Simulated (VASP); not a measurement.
Set up this calculation in VASP 6.6.1, as the native input.

```
Task                   : single point
Functional             : LDA
Potentials or basis    : VASP PAW LDA potentials, release 64 (Pt)
Cutoff                 : 500 eV
k mesh                 : 14 × 14 × 14
Occupations            : gaussian, width 0.1 eV
Spin                   : no spin polarisation
Dipole correction      : no
Further INCAR settings : ALGO = Normal; EDIFF = 1e-06; NBANDS = 11
```

The structure of Pt lies in POSCAR:

```
Pt
1.0
    0.0000000000      1.9465761743      1.9465761743
    1.9465761743      0.0000000000      1.9465761743
    1.9465761743      1.9465761743      0.0000000000
Pt
1
Direct
    0.0000000000      0.0000000000      0.0000000000
```

These files were run (other wordings do the same):

INCAR

```
SYSTEM = Pt
ALGO = Normal ; EDIFF = 1E-6
ENCUT = 500 ; GGA = CA
GGA_COMPAT = .False. ; ISIF = 2
ISMEAR = 0 ; LASPH = .True.
LCHARG = .False. ; LREAL = .False.
LWAVE = .False. ; NBANDS = 11
NELM = 120 ; PREC = Accurate
SIGMA = 0.1
```

KPOINTS

```
k-points
0
Gamma
  14 14 14
  0 0 0
```

Potentials or basis: VASP PAW LDA potentials, release 64 (Pt).

Launch:

```console
$ cat potpaw_LDA.64/Pt/POTCAR > POTCAR
$ mpirun -np 1 vasp_std > vasp.out
```

It gave:

```json
{"Pressure": "0.8 GPa", "Band gap on the k mesh": "zero (bands 5 and 6 overlap by 2.32 eV)"}
```

Caveat: spin-orbit coupling is left out, which moves the levels of the heavy elements.

Wall time 12 s on 1 thread of Intel Xeon 8481C (shared host), peak memory 0.13 GiB.
